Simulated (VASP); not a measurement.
# Si (C2/m) in VASP: single point with r2SCAN

Aim: the single point of Si with r2SCAN.

All numbers are computed with VASP 6.6.1; they aren't measurements. Logs are shortened: lines on timing, memory, paths and dates and some standing lists are left out, and cuts for length are marked.

**1. The cell of the first run**

Symmetry: C2/m, No. 12, monoclinic system. Conventional cell: a = 13.498 Å, b = 3.770 Å, c = 6.233 Å, α = 90.00°, β = 96.57°, γ = 90.00°. Si (site symmetry m) has 4 Si at 2.29 to 2.33 Å within 3.0 Å. Si (site symmetry m) has 4 Si at 2.33 to 2.36 Å within 3.1 Å. Si (site symmetry m) has 4 Si at 2.28 to 2.30 Å within 3.0 Å. Si (site symmetry m) has 4 Si at 2.28 to 2.36 Å within 3.0 Å.

**2. Single point, r2SCAN (19.70 Å³/atom)**

The input, POSCAR:

```
Si
1.0
    6.7490075395     -1.8852131284      0.0085716718
    6.7490075395      1.8852131284      0.0085716718
   -0.7212150443      0.0000000000      6.1911791434
Si
8
Direct
    0.0542727752      0.0542727752      0.8718396853
    0.9457272248      0.9457272248      0.1281603147
    0.5582085547      0.5582085547      0.6527547392
    0.4417914453      0.4417914453      0.3472452608
    0.2117197537      0.2117197537      0.0576135478
    0.7882802463      0.7882802463      0.9423864522
    0.7271356103      0.7271356103      0.5856075896
    0.2728643897      0.2728643897      0.4143924104
```

The input, INCAR.step1:

```
SYSTEM = Si
PREC = Accurate
ENCUT = 520
ISMEAR = 0
SIGMA = 0.02
LREAL = .FALSE.
LASPH = .TRUE.
NELM = 60
NBANDS = 26
GGA = PE
ALGO = Normal
EDIFF = 1E-4
LWAVE = .TRUE.
LCHARG = .FALSE.
```

The input, INCAR.step2:

```
SYSTEM = Si
PREC = Accurate
ENCUT = 520
EDIFF = 1E-6
ISMEAR = 0
SIGMA = 0.02
LREAL = .FALSE.
LASPH = .TRUE.
NELM = 60
ALGO = Normal
ISIF = 2
LWAVE = .FALSE.
LCHARG = .TRUE.
METAGGA = R2SCAN
LMIXTAU = .TRUE.
LELF = .TRUE.
LVHAR = .TRUE.
NBANDS = 26
ISTART = 1
```

The input, KPOINTS:

```
regular mesh
0
G
  10 10 6
  0 0 0
```

Potentials or basis: VASP PAW PBE potentials, release 64 (Si).

Launch:

```console
$ cat potpaw_PBE.64/Si/POTCAR > POTCAR
$ cp INCAR.step1 INCAR
$ mpirun -np 1 vasp_std > vasp.out
$ cp INCAR.step2 INCAR
$ mpirun -np 1 vasp_std > vasp.out
```

OUTCAR:

```text
SYSTEM = Si
   PREC = Accurate
   ENCUT = 520
   EDIFF = 1E-6
   ISMEAR = 0
   LREAL = .FALSE.
   LASPH = .TRUE.
   NELM = 60
   ISIF = 2
   METAGGA = R2SCAN
   ISTART = 1

 ion  position               nearest neighbor table
   1  0.054  0.054  0.872-   2 2.29   5 2.30   3 2.33   3 2.33
   2  0.946  0.946  0.128-   1 2.29   6 2.30   4 2.33   4 2.33
   3  0.558  0.558  0.653-   4 2.33   1 2.33   1 2.33   7 2.36
   4  0.442  0.442  0.347-   3 2.33   2 2.33   2 2.33   8 2.36
   5  0.212  0.212  0.058-   8 2.28   1 2.30   6 2.30   6 2.30
   6  0.788  0.788  0.942-   7 2.28   2 2.30   5 2.30   5 2.30
   7  0.727  0.727  0.586-   6 2.28   8 2.29   8 2.29   3 2.36
   8  0.273  0.273  0.414-   5 2.28   7 2.29   7 2.29   4 2.36

  LATTYP: Found a base centered monoclinic cell.
 ALAT       =    13.4980259656
 B/A-ratio  =     0.2793316790
 C/A-ratio  =     0.4617745620
 COS(beta)  =    -0.1144466744

  Lattice vectors:

 A1 = (   6.7490075395,  -1.8852131284,   0.0085716718)
 A2 = (   6.7490075395,   1.8852131284,   0.0085716718)
 A3 = (  -0.7212150443,   0.0000000000,   6.1911791434)

Analysis of symmetry for initial positions (statically):
=====================================================================
 Subroutine PRICEL returns:
 Original cell was already a primitive cell.

 Routine SETGRP: Setting up the symmetry group for a
 base centered monoclinic supercell.

 Subroutine GETGRP returns: Found  4 space group operations
 (whereof  4 operations were pure point group operations)
 out of a pool of  4 trial point group operations.

The static configuration has the point symmetry C_2h.

Analysis of symmetry for dynamics (positions and initial velocities):
=====================================================================
 Subroutine PRICEL returns:
 Original cell was already a primitive cell.

 Routine SETGRP: Setting up the symmetry group for a
 base centered monoclinic supercell.

 Subroutine GETGRP returns: Found  4 space group operations
 (whereof  4 operations were pure point group operations)
 out of a pool of  4 trial point group operations.

The dynamic configuration has the point symmetry C_2h.

 Subroutine INISYM returns: Found  4 space group operations
 (whereof  4 operations are pure point group operations),
 and found     1 'primitive' translations

----------------------------------------------------------------------------------------

                                     Primitive cell

  volume of cell :     157.5680

  direct lattice vectors                    reciprocal lattice vectors
     6.749007539 -1.885213128  0.008571672     0.074074008 -0.265222002  0.008628936
     6.749007539  1.885213128  0.008571672     0.074074008  0.265222002  0.008628936
    -0.721215044  0.000000000  6.191179143    -0.000205111  0.000000000  0.161496227

  length of vectors
     7.007367893  7.007367893  6.233045028     0.275507037  0.275507037  0.161496357

  position of ions in fractional coordinates (direct lattice)
     0.054272775  0.054272775  0.871839685
     0.945727225  0.945727225  0.128160315
     0.558208555  0.558208555  0.652754739
     0.441791445  0.441791445  0.347245261
     0.211719754  0.211719754  0.057613548
     0.788280246  0.788280246  0.942386452
     0.727135610  0.727135610  0.585607590
     0.272864390  0.272864390  0.414392410

  ion indices of the primitive-cell ions
   primitive index   ion index
                 1           1
                 2           2
                 3           3
                 4           4
                 5           5
                 6           6
                 7           7
                 8           8

----------------------------------------------------------------------------------------

 KPOINTS: regular mesh

Automatic generation of k-mesh.
 Grid dimensions read from file:
 generate k-points for:   10   10    6

 Generating k-lattice:

  Cartesian coordinates                     Fractional coordinates (reciprocal lattice)
     0.007407401 -0.026522200  0.000862894     0.100000000 -0.000000000 -0.000000000
     0.007407401  0.026522200  0.000862894    -0.000000000  0.100000000 -0.000000000
    -0.000034185  0.000000000  0.026916038     0.000000000  0.000000000  0.166666667

  Length of vectors
     0.027550704  0.027550704  0.026916060

  Shift w.r.t. Gamma in fractional coordinates (k-lattice)
     0.000000000  0.000000000  0.000000000

 Subroutine IBZKPT returns following result:
 ===========================================

 Found    172 irreducible k-points:

 Following reciprocal coordinates:
            Coordinates               Weight
  0.000000  0.000000  0.000000      1.000000
  0.100000 -0.000000  0.000000      4.000000
  0.200000 -0.000000  0.000000      4.000000
  0.300000 -0.000000  0.000000      4.000000
  0.400000 -0.000000  0.000000      4.000000
  0.500000 -0.000000  0.000000      2.000000
[... 16 lines left out ...]
  0.300000  0.300000  0.000000      2.000000
  0.400000  0.300000  0.000000      4.000000
 [... further k-points ...]
   k-points           NKPTS =    172   k-points in BZ     NKDIM =    172   number of bands    NBANDS=     26
   number of dos      NEDOS =    301   number of ions     NIONS =      8
   total plane-waves  NPLWV = 139968
   dimension x,y,z NGX =    54 NGY =   54 NGZ =   48
   dimension x,y,z NGXF=   108 NGYF=  108 NGZF=   96
   ions per type =               8
   NGX,Y,Z   is equivalent  to a cutoff of  12.81, 12.81, 12.80 a.u.
   NGXF,Y,Z  is equivalent  to a cutoff of  25.62, 25.62, 25.60 a.u.
 SYSTEM =  Si
   PREC   = accura    normal or accurate (medium, high low for compatibility)
   ISTART =      1    job   : 0-new  1-cont  2-samecut
   ICHARG =      0    charge: 1-file 2-atom 10-const
   ISPIN  =      1    spin polarized calculation?
   LNONCOLLINEAR =      F non collinear calculations
   LSORBIT =      F    spin-orbit coupling
   LASPH  =      T    aspherical Exc in radial PAW
   ENCUT  =  520.0 eV  38.22 Ry    6.18 a.u.  13.03 13.03 11.59*2*pi/ulx,y,z
   NELM   =     60;   NELMIN=  2; NELMDL=  0     # of ELM steps
   EDIFF  = 0.1E-05   stopping-criterion for ELM
   LREAL  =      F    real-space projection
   EDIFFG = 0.1E-04   stopping-criterion for IOM
   NSW    =      0    number of steps for IOM
   IBRION =     -1    ionic relax: 0-MD 1-quasi-New 2-CG
   NFREE  =      0    steps in history (QN), initial steepest desc. (CG)
   ISIF   =      2    stress and relaxation
   ISYM   =      2    0-nonsym 1-usesym 2-fastsym
   POTIM  = 0.5000    time-step for ionic-motion
   TEBEG  =    0.0;   TEEND  =   0.0 temperature during run
   PSTRESS=    0.0 pullay stress
   NELECT =      32.0000    total number of electrons
   NUPDOWN=      -1.0000    fix difference up-down
   EMIN   =  10.00;   EMAX   =-10.00  energy-range for DOS
   EFERMI =   0.00;   METHOD = LEGACY
   ISMEAR =     0;   SIGMA  =   0.02  broadening in eV -4-tet -1-fermi 0-gaus
   EFERMI_NEDOS =   21; number of points for ismear=-14 and -15
   IALGO  =     38    algorithm
   IMIX   =      4    mixing-type and parameters
     AMIX     =   0.40;   BMIX     =  1.00
     AMIX_MAG =   1.60;   BMIX_MAG =  1.00
  volume/ion in A,a.u.               =      19.70       132.92
  Fermi-wavevector in a.u.,A,eV,Ry     =   0.962282  1.818448 12.598802  0.925986
  Thomas-Fermi vector in A             =   2.091727
   LORBIT       =      0    0 simple, 1 ext, 2 COOP (PROOUT), +10 PAW based schemes
   METAGGA = R2SCAN    functional components
   LHFCALC =     F    Hartree Fock is set to
   AEXX    =    0.0000 exact exchange contribution
   IVDW    =     0    specifies the selected vdW correction
   LEPSILON=     F    determine dielectric tensor
   LRPA    =     F    only Hartree local field effects (RPA)
 non-spin polarized calculation
 Gauss-broadening in eV      SIGMA  =   0.02
  energy-cutoff  :      520.00
  volume of cell :      157.57
 maximum number of plane-waves:      4265
 NGX is ok and might be reduce to    54

 number of electron      32.0000001 magnetization

 Free energy of the ion-electron system (eV)
  ---------------------------------------------------
  ext. energy  EPLUGINS =         0.00000000
  ---------------------------------------------------
  free energy    TOTEN  =       -69.36727382 eV

  energy without entropy =      -69.36727382  energy(sigma->0) =      -69.36727382

 E-fermi :   6.2732     XC(G=0):  -9.8485

 val. band max:        6.1612338905   @ k =   0.0000   0.0000   0.0000
 cond. band min:       6.4939808359   @ k =   0.5000   0.5000   0.5000
 fundamental gap:      0.3327469453
 Fermi energy:         6.2732014488

 k-point     1 :       0.0000    0.0000    0.0000
  band No.  band energies     occupation
      1      -7.0510      2.00000
      2      -4.5587      2.00000
      3      -4.3409      2.00000
      4      -3.7215      2.00000
      5      -1.6553      2.00000
      6      -1.1288      2.00000
[... 18 lines left out ...]
     25       9.9487      0.00000
     26      10.0869      0.00000

 k-point     2 :       0.1000   -0.0000    0.0000
  band No.  band energies     occupation
      1      -6.9477      2.00000
      2      -4.5842      2.00000
      3      -4.1313      2.00000
      4      -3.6316      2.00000
      5      -1.7359      2.00000
      6      -1.0857      2.00000
[... 18 lines left out ...]
     25      10.0755      0.00000
     26      10.6564      0.00000

 k-point     3 :       0.2000   -0.0000    0.0000
  band No.  band energies     occupation
      1      -6.6398      2.00000
      2      -4.4910      2.00000
      3      -3.6964      2.00000
      4      -3.3689      2.00000
      5      -2.0111      2.00000
      6      -1.0563      2.00000
[... 572 lines left out ...]
 k-point    23 :       0.3000    0.3000    0.0000
  band No.  band energies     occupation
      1      -6.8170      2.00000
      2      -5.6184      2.00000
      3      -3.6975      2.00000
      4      -3.1528      2.00000
      5      -2.3641      2.00000
      6      -0.9136      2.00000
[... 18 lines left out ...]
     25       9.8899      0.00000
     26      10.9520      0.00000

 k-point    24 :       0.4000    0.3000    0.0000
  band No.  band energies     occupation
      1      -6.6429      2.00000
      2      -5.6839      2.00000
      3      -3.5569      2.00000
      4      -2.9164      2.00000
      5      -2.4950      2.00000
      6      -0.9471      2.00000
[... 18 lines left out ...]
     25      10.0852      0.00000
     26      10.2948      0.00000

 [... further k-points ...]

------------------------ aborting loop because EDIFF is reached ----------------------------------------

  FORCE on cell =-STRESS in cart. coord.  units (eV):
  Direction    XX          YY          ZZ          XY          YZ          ZX
  --------------------------------------------------------------------------------------
  -------------------------------------------------------------------------------------
  Total        5.8123554      5.7830887      5.8109057      0.0000000      0.0000000     -0.0225162
  in kB       59.1009905     58.8034014     59.0862493      0.0000000      0.0000000     -0.2289488
  external PRESSURE =      58.9968804 kB  Pullay stress =       0.0000000 kB

 VOLUME and BASIS-vectors are now :
 -----------------------------------------------------------------------------
  energy-cutoff  :      520.00
  volume of cell :      157.57
      direct lattice vectors                 reciprocal lattice vectors
     6.749007539 -1.885213128  0.008571672     0.074074008 -0.265222002  0.008628936
     6.749007539  1.885213128  0.008571672     0.074074008  0.265222002  0.008628936
    -0.721215044  0.000000000  6.191179143    -0.000205111  0.000000000  0.161496227

 POSITION                                       TOTAL-FORCE (eV/Angst)
 -----------------------------------------------------------------------------------
      0.10379      0.00000      5.39865         0.005890      0.000000      0.007594
     12.67301      0.00000      0.80968        -0.005890      0.000000     -0.007594
      7.06393      0.00000      4.05089         0.000595      0.000000      0.004008
      5.71287      0.00000      2.15743        -0.000595      0.000000     -0.004008
      2.81624      0.00000      0.36033         0.014043      0.000000     -0.011163
      9.96056      0.00000      5.84800        -0.014043      0.000000      0.011163
      9.39254      0.00000      3.63807         0.013038      0.000000      0.008805
      3.38426      0.00000      2.57026        -0.013038      0.000000     -0.008805
 -----------------------------------------------------------------------------------
    total drift:                                0.000000      0.000000      0.000000

  FREE ENERGIE OF THE ION-ELECTRON SYSTEM (eV)
  ---------------------------------------------------
  free  energy   TOTEN  =       -69.3672738188 eV

  energy  without entropy=      -69.3672738188  energy(sigma->0) =      -69.36727382
```

Run time: 64 min. Hardware: 1 thread of Oxide Virtual Turin-like, shared host; peak memory 0.67 GiB.

Results:

```
Free energy            : -69.3673 eV
Pressure               : 5.9 GPa
Largest force          : 0.018 eV/Å
Band gap on the k mesh : 0.33 eV (least direct gap 0.68 eV)
```

Forces in eV/Å, atoms in the order of the input:
```
Si   0.006  0.000  0.008
Si  -0.006  0.000 -0.008
Si   0.001  0.000  0.004
Si  -0.001  0.000 -0.004
Si   0.014  0.000 -0.011
Si  -0.014  0.000  0.011
Si   0.013  0.000  0.009
Si  -0.013  0.000 -0.009
```

Levels at points of the mesh, in eV from the valence-band top:
| k point | band 12 | band 13 | band 14 | band 15 | band 16 | band 17 | band 18 | band 19 | band 20 | band 21 |
| --- | --- | --- | --- | --- | --- | --- | --- | --- | --- | --- |
| (0.00, 0.00, 0.00) | -1.25 | -0.99 | -0.90 | -0.43 | 0.00 | 0.68 | 1.67 | 1.86 | 2.34 | 2.49 |
| (0.50, 0.00, 0.00) | -3.64 | -3.30 | -3.18 | -2.40 | -2.16 | 0.87 | 1.68 | 2.00 | 2.76 | 3.33 |
| (0.50, 0.50, 0.00) | -1.84 | -1.62 | -1.30 | -0.86 | -0.48 | 0.45 | 1.35 | 2.43 | 2.64 | 2.68 |
| (0.00, 0.00, 0.50) | -2.45 | -1.64 | -1.52 | -1.20 | -1.01 | 1.09 | 1.50 | 1.92 | 2.83 | 2.86 |
| (0.50, 0.00, 0.50) | -3.55 | -2.47 | -2.22 | -2.00 | -1.64 | 1.21 | 1.60 | 1.75 | 1.88 | 2.60 |
| (0.50, 0.50, 0.50) | -2.63 | -2.42 | -1.73 | -1.31 | -0.87 | 0.33 | 1.43 | 1.71 | 2.39 | 3.20 |

Caveat: the cell stands under pressure; the PAW data sets were made with another functional, which shifts forces and pressure a little.
